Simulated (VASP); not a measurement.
Set up this calculation in VASP 6.6.1, as the native input.

- Task: relaxation of cell and atoms
- Functional: PBE
- Potentials or basis: VASP PAW PBE potentials, release 64 (La, Si, O)
- Cutoff: 600 eV
- k mesh: 4 × 4 × 4
- Occupations: gaussian, width 0.1 eV
- Spin: no spin polarisation
- Dipole correction: no
- Further INCAR settings: ALGO = Normal; EDIFF = 1e-06; IBRION = 2; EDIFFG = -0.04; NSW = 90; ISIF = 3

The structure of LaSiO lies in POSCAR:

```
LaSiO
1.0
    4.1518195900      0.0000000000      0.0000000000
    0.0000000000      4.1518195900      0.0000000000
    0.0000000000      0.0000000000      6.5525723900
La Si O
2 2 2
Direct
    0.0000000000      0.0000000000      0.0000000000
    0.5000000000      0.5000000000      0.0000000000
    0.5000000000      0.0000000000      0.6790000200
    0.0000000000      0.5000000000      0.3209999800
    0.5000000000      0.0000000000      0.1750000000
    0.0000000000      0.5000000000      0.8250000000
```

The cell was generated, and may not be a known phase.

The input as run:

INCAR

```
  ALGO = Normal
  EDIFF = 1E-6
  EDIFFG = -0.04
  ENCUT = 600
  GGA = PE
  IBRION = 2
  ISIF = 3
  ISMEAR = 0
  LASPH = T
  LCHARG = F
  LREAL = F
  LWAVE = F
  NELM = 60
  NSW = 90
  PREC = Accurate
  SIGMA = 0.1
```

KPOINTS

```
k-points
0
Gamma
  4 4 4
```

Potentials or basis: VASP PAW PBE potentials, release 64 (La, Si, O).

Launch:

```sh
$ cat potpaw_PBE.64/La/POTCAR potpaw_PBE.64/Si/POTCAR potpaw_PBE.64/O/POTCAR > POTCAR
$ mpirun -np 1 vasp_std > vasp.out
```

Results of the run:

```yaml
Relaxed_volume: 18.69 Å³/atom
Relaxed_cell: a = 4.991 Å, b = 4.991 Å, c = 4.503 Å, α = 90.00°, β = 90.00°, γ = 90.00°
Space_group_after_relaxing_to_0.1_Å: P4/nmm (No. 129)
Energy_gained_by_relaxing: 1425.5 meV/atom
Ionic_steps: 30
Pressure_after_relaxing: 0.0 GPa
Largest_force_after_relaxing: 0.003 eV/Å
Band_gap_on_the_k_mesh: zero (bands 21 and 22 overlap by 2.03 eV)
```

Caveat: the k points lie up to 0.35 Å⁻¹ apart in the final cell, too coarse for converged energies and pressures of a metal; a cell axis changed by over 15 % at a fixed basis, so the end point is rough; spin-orbit coupling is left out, which moves the levels of the heavy elements.

Wall time 19 min on 1 thread of AMD EPYC 9R45 96-Core Processor (Zen 5), on a shared host, peak memory 0.29 GiB.
